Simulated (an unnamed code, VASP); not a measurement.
**WSe2: VASP beside the unnamed code**

```
W Se
1.0
     3.31794    0.00000    0.00000
    -1.65897    2.87342    0.00000
     0.00000    0.00000   16.65814
W Se
1 2
Direct
  0.00000 0.00000 0.00000
  0.33333 0.66667 0.09979
  0.33333 0.66667 0.90021
```

Alike in both runs: task single point; functional r2SCAN; k mesh 12 × 12 × 2; occupations gaussian, width 0.05 eV; no spin polarisation.

|  | VASP | unnamed code |
| --- | --- | --- |
| version | VASP 6.6.1 | unnamed code |
| potentials or method | VASP PAW PBE potentials, release 64 (W_sv, Se) | scalar-relativistic, plane waves, PAW |
| plane-wave cutoff (eV) | 520 | 500 |
| valence electrons in the cell | 26 | 46 |

```csv
,VASP,unnamed code,unnamed code less VASP
gap on the k mesh at the Fermi level (eV),1.63,1.64,+0.002
least direct gap on the mesh (eV),1.63,1.64,+0.002
rms of the force components (eV/Å),0.002,0.022,+0.0205
```

VASP's potentials were made for PBE, not for r2SCAN. Atom by atom the forces differ by 0.020 eV/Å (rms over components). The functional is the same, so the differences come from potentials, cutoffs and numerics. VASP's potentials hold 26 valence electrons a cell and the unnamed code's 46, so a difference there can come from the potentials and not from the codes.

Spin-orbit coupling is off throughout.

Time and hardware:

- unnamed code: 65 s of wall time on 1 thread of an Intel Xeon at 2.5 GHz (Skylake/Cascade Lake), started by `dft run input.yaml --threads 1 --pin off --max-ram 2560MiB --backend cpu --events-out ev --progress --plain --runs-dir out`.

Each run was timed once on a shared host, so it is rough. A time includes anything else that the run computed. The unnamed code was a development build.
